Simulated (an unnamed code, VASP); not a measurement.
## Rb in VASP and in the unnamed code

Contents of POSCAR:

```
Rb
1.0
    5.0882069760      0.0000000000      0.0000000000
   -2.5441034880      4.4065165009      0.0000000000
    0.0000000000      0.0000000000      8.4420579800
Rb
2
Direct
    0.3333333333      0.6666666667      0.2500000000
    0.6666666667      0.3333333333      0.7500000000
```

Contents of INCAR.step1:

```
PREC     = Accurate       # precision mode
ENCUT    = 520            # plane-wave cutoff, eV
ISMEAR   = 0              # smearing method
SIGMA    = 0.1            # smearing width, eV
LREAL    = False          # projectors in reciprocal space
LASPH    = True           # aspherical terms in the spheres
NELM     = 60             # most SCF steps
NBANDS   = 16             # bands
GGA      = PE             # functional
ALGO     = Normal         # electronic algorithm
EDIFF    = 1E-4           # SCF threshold, eV
LWAVE    = True           # write WAVECAR
LCHARG   = False          # write CHGCAR
```

The input INCAR.step2:

```
PREC     = Accurate       # precision mode
ENCUT    = 520            # plane-wave cutoff, eV
EDIFF    = 1E-6           # SCF threshold, eV
ISMEAR   = 0              # smearing method
SIGMA    = 0.1            # smearing width, eV
LREAL    = False          # projectors in reciprocal space
LASPH    = True           # aspherical terms in the spheres
NELM     = 60             # most SCF steps
ALGO     = Normal         # electronic algorithm
ISIF     = 2              # what is computed and relaxed
LWAVE    = False          # write WAVECAR
LCHARG   = False          # write CHGCAR
METAGGA  = R2SCAN         # meta-GGA
LMIXTAU  = True         
NBANDS   = 16             # bands
ISTART   = 1
```

The input KPOINTS:

```
Automatic mesh
0
Gamma
  9 9 6
```

Input for the unnamed code:

```yaml
crystal:
  lattice:
    - [5.088206976, 0.0, 0.0]
    - [-2.544103488, 4.4065165009, 0.0]
    - [0.0, 0.0, 8.44205798]
  atoms:
    - { symbol: Rb, position: [0.3333333333, 0.6666666667, 0.25] }
    - { symbol: Rb, position: [0.6666666667, 0.3333333333, 0.75] }
basis:
  ecutwfc: 500
kpoints:
  mp_grid: { grid: [9, 9, 6] }
hamiltonian:
  xc: r2scan
scf:
  occupations: { method: gaussian, width: 0.1 }
output:
  forces: true
  stress: true
  eigenvalues: true
```

Alike in both runs: task single point; functional r2SCAN; k mesh 9 × 9 × 6; occupations gaussian, width 0.1 eV; no spin polarisation.

```csv
,VASP,unnamed code
version,VASP 6.6.1,unnamed code
potentials or method,"VASP PAW PBE potentials, release 64 (Rb_sv)","scalar-relativistic, plane waves, PAW"
plane-wave cutoff (eV),520,500
valence electrons in the cell,18,18
```

|  | VASP | unnamed code | unnamed code less VASP |
| --- | --- | --- | --- |
| gap on the k mesh at the Fermi level (eV) | none | none | - |
| pressure (GPa) | 0.0 | 0.0 | 0.00 |

VASP's potentials were made for PBE, not for r2SCAN. A gap of «none» marks a metal or a gap that the smearing closes. With one functional, cell and mesh, what is left measures potentials, basis and numerics.

Cost of the runs:

- unnamed code: 28 s of wall time on 1 thread (processor not recorded), started by `dft run input.yaml --threads 1 --pin off --max-ram 1331MiB --backend cpu --events-out ev --progress --plain --runs-dir out`.

Each time is that of a single run on a shared host, so it is rough. A time includes anything else that the run computed. The unnamed code was a development build. These times show the scale of the cost.
